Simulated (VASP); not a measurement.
# Cu25W (a cell with a defect) in VASP: single point with LDA

Aim: the single point of Cu25W (a cell with a defect) with LDA.

Everything below comes from runs of VASP 6.6.1. Logs are shortened: lines on timing, memory, paths and dates and some standing lists are left out, and cuts for length are marked.

**1. The cell of the first run**

The cell holds a defect, 26 atoms: a = 7.463 Å, b = 7.463 Å, c = 7.463 Å, α = 60.00°, β = 60.00°, γ = 60.00°.

**2. Single point, LDA**

File INCAR:

```
SYSTEM = Cu25W
ALGO = Fast ; EDIFF = 1E-7
ENCUT = 520 ; ISIF = 2
ISMEAR = 1 ; LASPH = .True.
LCHARG = .True. ; LELF = .True.
LREAL = Auto ; LVHAR = .True.
LWAVE = .False. ; NBANDS = 164
NELM = 60 ; PREC = Accurate
SIGMA = 0.1
```

File KPOINTS:

```
k-points
0
Gamma
  4 4 4
  0 0 0
```

File POSCAR:

```
Cu25W
1.0
    0.0000000000      5.2774853866      5.2774853866
    5.2774853866      0.0000000000      5.2774853866
    5.2774853866      5.2774853866      0.0000000000
W Cu
1 25
Direct
    0.0000000000      0.0000000000      0.3172215457
    0.0000000000      0.0000000000      0.6690306981
    0.0028954595      0.3389284852     -0.0074295717
   -0.0009682309      0.3327602135      0.3349486852
   -0.0001401466      0.3285451544      0.6724436951
    0.0001401466      0.6714548456      0.0008487029
   -0.0028954595      0.6610715148      0.3343943730
    0.0009682309      0.6672397865      0.6667406677
    0.3389284852      0.0028954595     -0.0074295717
    0.3327602135     -0.0009682309      0.3349486852
    0.3285451544     -0.0001401466      0.6724436951
    0.3357890511      0.3357890511      0.0001775078
    0.3318493483      0.3318493483      0.3351871296
    0.3338061891      0.3338061891      0.6653773807
    0.3270906760      0.6729093240      0.0021522349
    0.3362650562      0.6637349438      0.3320314872
    0.3336178517      0.6663821483      0.6685569969
    0.6714548456      0.0001401466      0.0008487029
    0.6610715148     -0.0028954595      0.3343943730
    0.6672397865      0.0009682309      0.6667406677
    0.6729093240      0.3270906760      0.0021522349
    0.6637349438      0.3362650562      0.3320314872
    0.6663821483      0.3336178517      0.6685569969
    0.6681506517      0.6681506517     -0.0011141738
    0.6661938109      0.6661938109      0.3329897590
    0.6642109489      0.6642109489      0.6717556101
```

Potentials or basis: VASP PAW LDA potentials, release 64 (W_sv, Cu).

Started as:

```sh
$ cat potpaw_LDA.64/W_sv/POTCAR potpaw_LDA.64/Cu/POTCAR > POTCAR
$ mpirun -np 1 vasp_std > vasp.out
```

OUTCAR:

```text
SYSTEM = Cu25W
   EDIFF = 1E-7
   ENCUT = 520
   ISIF = 2
   ISMEAR = 1
   LASPH = .True.
   LREAL = Auto
   NELM = 60
   PREC = Accurate

 ion  position               nearest neighbor table
   1  0.000  0.000  0.317-   3 2.48   7 2.48   9 2.48  19 2.48  16 2.51  22 2.51  20 2.55   8 2.55
                             4 2.55  10 2.55   2 2.63
   2  0.000  0.000  0.669-   5 2.46  11 2.46   6 2.46  18 2.46   4 2.49  10 2.49   8 2.49  20 2.49
                            17 2.49  23 2.49   1 2.63
   3  0.003  0.339  0.993-   5 2.44   8 2.44  14 2.46  21 2.47  24 2.48   1 2.48  12 2.50   6 2.50
                             9 2.51   4 2.52  22 2.53
   4  0.999  0.333  0.335-   7 2.44  13 2.48  23 2.49  25 2.49   2 2.49  10 2.49  22 2.50  12 2.51
                             5 2.51   6 2.51   3 2.52   1 2.55
   5  1.000  0.329  0.672-   3 2.44  21 2.45  11 2.45   2 2.46  23 2.48  14 2.49  13 2.50   7 2.50
                            26 2.51   4 2.51   8 2.51
   6  0.000  0.671  0.001-   7 2.44  15 2.45  18 2.45   2 2.46  17 2.48  25 2.49  24 2.50   3 2.50
                            12 2.51   8 2.51   4 2.51
   7  0.997  0.661  0.334-   6 2.44   4 2.44  25 2.46  15 2.47  13 2.48   1 2.48  26 2.50   5 2.50
                            19 2.51   8 2.52  16 2.53
   8  0.001  0.667  0.667-   3 2.44  24 2.48  17 2.49  14 2.49   2 2.49  20 2.49  16 2.50  26 2.51
                             6 2.51   5 2.51   7 2.52   1 2.55
   9  0.339  0.003  0.993-  11 2.44  20 2.44  14 2.46  15 2.47  24 2.48   1 2.48  12 2.50  18 2.50
[... 21 lines left out ...]
  20  0.667  0.001  0.667-   9 2.44  24 2.48  23 2.49  14 2.49   2 2.49   8 2.49  22 2.50  26 2.51
                            18 2.51  11 2.51  19 2.52   1 2.55
  21  0.673  0.327  0.002-  18 2.45   5 2.45  22 2.46   3 2.47  19 2.47  23 2.49  26 2.49  12 2.49
                            13 2.52  24 2.52  15 2.58
  22  0.664  0.336  0.332-  16 2.44  21 2.46  14 2.48  25 2.48  24 2.48  13 2.48  20 2.50   4 2.50
                            23 2.51   1 2.51  19 2.53   3 2.53
  23  0.666  0.334  0.669-  12 2.47  26 2.47  17 2.48   5 2.48  18 2.48   4 2.49  20 2.49   2 2.49
                            21 2.49  25 2.49  14 2.49  22 2.51
  24  0.668  0.668  0.999-  26 2.47   9 2.48   3 2.48  25 2.48   8 2.48  20 2.48  16 2.48  22 2.48
                             6 2.50  18 2.50  21 2.52  15 2.52
  25  0.666  0.666  0.333-   7 2.46  19 2.46  16 2.48  22 2.48  24 2.48  18 2.49   6 2.49  10 2.49
                             4 2.49  23 2.49  17 2.49  26 2.51
  26  0.664  0.664  0.672-  24 2.47  23 2.47  17 2.47  15 2.49  21 2.49  19 2.50   7 2.50   5 2.51
                            11 2.51  20 2.51   8 2.51  25 2.51

  LATTYP: Found a face centered cubic cell.
 ALAT       =    10.5549707732

  Lattice vectors:

 A1 = (   0.0000000000,   5.2774853866,   5.2774853866)
 A2 = (   5.2774853866,   0.0000000000,   5.2774853866)
 A3 = (   5.2774853866,   5.2774853866,   0.0000000000)

Analysis of symmetry for initial positions (statically):
=====================================================================
 Subroutine PRICEL returns:
 Original cell was already a primitive cell.

 Routine SETGRP: Setting up the symmetry group for a
 face centered cubic supercell.

[... 178 lines left out ...]
     AMIX     =   0.40;   BMIX     =  1.00
     AMIX_MAG =   1.60;   BMIX_MAG =  1.00
  volume/ion in A,a.u.               =      11.31        76.30
  Fermi-wavevector in a.u.,A,eV,Ry     =   1.627810  3.076115 36.052252  2.649766
  Thomas-Fermi vector in A             =   2.720544
   LORBIT       =      0    0 simple, 1 ext, 2 COOP (PROOUT), +10 PAW based schemes
   GGA     = CA    functional components
   LHFCALC =     F    Hartree Fock is set to
   AEXX    =    0.0000 exact exchange contribution
   IVDW    =     0    specifies the selected vdW correction
   LEPSILON=     F    determine dielectric tensor
   LRPA    =     F    only Hartree local field effects (RPA)
 non-spin polarized calculation
 RMM-DIIS sequential band-by-band and
 Methfessel and Paxton  Order N= 1 SIGMA  =   0.10
  energy-cutoff  :      520.00
  volume of cell :      293.98
 maximum number of plane-waves:      7954
   NGX = 27   NGY = 27   NGZ = 27

 number of electron     289.0000007 magnetization

 Free energy of the ion-electron system (eV)
  ---------------------------------------------------
  ext. energy  EPLUGINS =         0.00000000
  ---------------------------------------------------
  free energy    TOTEN  =      -127.94629224 eV

  energy without entropy =     -127.94029048  energy(sigma->0) =     -127.94429165

 E-fermi :   8.3464     XC(G=0): -13.4425

 val. band max:        8.3421984582   @ k =   0.2500  -0.2500   0.5000
 cond. band min:       8.3510129730   @ k =   0.2500   0.2500   0.5000
 fundamental gap:      0.0088145148
 Fermi energy:         8.3464188170

 k-point     1 :       0.0000    0.0000    0.0000
  band No.  band energies     occupation
      1     -65.3390      2.00000
      2     -29.8701      2.00000
      3     -29.8646      2.00000
      4     -29.8209      2.00000
      5      -1.5843      2.00000
      6       1.6661      2.00000
[... 2851 lines left out ...]
    155      10.7269      0.00000
    156      10.8395      0.00000
 [bands above 156 left out]

------------------------ aborting loop because EDIFF is reached ----------------------------------------

  FORCE on cell =-STRESS in cart. coord.  units (eV):
  Direction    XX          YY          ZZ          XY          YZ          ZX
  --------------------------------------------------------------------------------------
  -------------------------------------------------------------------------------------
  Total        2.8206232      2.8206232      5.0857053     -1.1965526      0.0000000      0.0000000
  in kB       15.3725014     15.3725014     27.7172833     -6.5212563      0.0000000      0.0000000
  external PRESSURE =      19.4874287 kB  Pullay stress =       0.0000000 kB

 VOLUME and BASIS-vectors are now :
 -----------------------------------------------------------------------------
  energy-cutoff  :      520.00
  volume of cell :      293.98
      direct lattice vectors                 reciprocal lattice vectors
     0.000000000  5.277485387  5.277485387    -0.094742091  0.094742091  0.094742091
     5.277485387  0.000000000  5.277485387     0.094742091 -0.094742091  0.094742091
     5.277485387  5.277485387  0.000000000     0.094742091  0.094742091 -0.094742091

 POSITION                                       TOTAL-FORCE (eV/Angst)
 -----------------------------------------------------------------------------------
      1.67413      1.67413      0.00000        -0.019809     -0.019809      0.000000
      3.53080      3.53080      0.00000         0.010980      0.010980      0.000000
      7.02697      5.25356      1.80397         0.001964     -0.020917      0.026246
      3.52382      7.04006      7.02851         0.021955      0.003259      0.024037
      5.28270      8.82556      7.01064         0.001997     -0.001010     -0.001866
      3.54807      0.00522      3.54433        -0.001010      0.001997      0.001866
[... 18 lines left out ...]
      5.27318      5.27318      7.03166         0.001548      0.001548     -0.008283
      7.05054      7.05054      7.01073        -0.008130     -0.008130      0.006355
 -----------------------------------------------------------------------------------
    total drift:                               -0.004568     -0.004568     -0.000014

  FREE ENERGIE OF THE ION-ELECTRON SYSTEM (eV)
  ---------------------------------------------------
  free  energy   TOTEN  =      -127.9462922417 eV

  energy  without entropy=     -127.9402904782  energy(sigma->0) =     -127.94429165
```

OSZICAR:

```text
N       E                     dE             d eps       ncg     rms          rms(c)
DAV:   1     0.347100579757E+04    0.34710E+04   -0.11601E+05  6048   0.321E+03
DAV:   2     0.575560231888E+03   -0.28954E+04   -0.28222E+04  5904   0.745E+02
DAV:   3    -0.874796995010E+02   -0.66304E+03   -0.63318E+03  6000   0.341E+02
DAV:   4    -0.151554985859E+03   -0.64075E+02   -0.59166E+02  7728   0.135E+02
[... 13 lines left out ...]
RMM:  18    -0.127946293780E+03    0.36287E-05   -0.14763E-05  6653   0.217E-02    0.112E-02
RMM:  19    -0.127946292587E+03    0.11930E-05   -0.74275E-06  7351   0.116E-02    0.671E-03
RMM:  20    -0.127946292402E+03    0.18432E-06   -0.32313E-06  6482   0.105E-02    0.626E-03
RMM:  21    -0.127946292289E+03    0.11372E-06   -0.13450E-06  6502   0.403E-03    0.347E-03
RMM:  22    -0.127946292242E+03    0.46966E-07   -0.33310E-07  4109   0.304E-03
   1 F= -.12794629E+03 E0= -.12794429E+03  d E =-.600176E-02
```

Wall time 61 min (1 thread of Oxide Virtual Turin-like, shared host); peak memory 0.67 GiB.

Results:

```
Free energy            : -127.9463 eV
Pressure               : 1.9 GPa
Largest force          : 0.034 eV/Å
Band gap on the k mesh : zero (an odd number of electrons rules out a gap without spin polarisation)
```

Forces on the atoms (eV/Å):
```
W   -0.020 -0.020  0.000
Cu   0.011  0.011  0.000
Cu   0.002 -0.021  0.026
Cu   0.022  0.003  0.024
Cu   0.002 -0.001 -0.002
Cu  -0.001  0.002  0.002
Cu  -0.021  0.002 -0.026
Cu   0.003  0.022 -0.024
Cu  -0.021  0.002  0.026
Cu   0.003  0.022  0.024
Cu  -0.001  0.002 -0.002
Cu  -0.008 -0.008 -0.006
Cu   0.007  0.007 -0.004
Cu   0.002  0.002  0.008
Cu  -0.008  0.006  0.000
Cu  -0.013  0.020  0.000
Cu  -0.005 -0.007  0.000
Cu   0.002 -0.001  0.002
Cu   0.002 -0.021 -0.026
Cu   0.022  0.003 -0.024
Cu   0.006 -0.008  0.000
Cu   0.020 -0.013  0.000
Cu  -0.007 -0.005  0.000
Cu   0.007  0.007  0.004
Cu   0.002  0.002 -0.008
Cu  -0.008 -0.008  0.006
```

Levels at points of the mesh, in eV from the Fermi level:
```
           k point  band 142  band 143  band 144  band 145  band 146  band 147
(0.00, 0.00, 0.00)     -1.95     -1.94     -1.92     -0.20     -0.12      0.03
(0.50, 0.00, 0.00)     -0.42     -0.32     -0.26     -0.01      0.06      0.30
(0.00, 0.00, 0.50)     -0.45     -0.33     -0.30      0.03      0.04      0.12
(0.50, 0.50, 0.00)     -0.17     -0.10      0.07      0.11      0.17      0.30
(0.00, 0.50, 0.50)     -0.12     -0.08     -0.03      0.05      0.15      0.27
```

Caveat: spin-orbit coupling is left out, which moves the levels of the heavy elements.
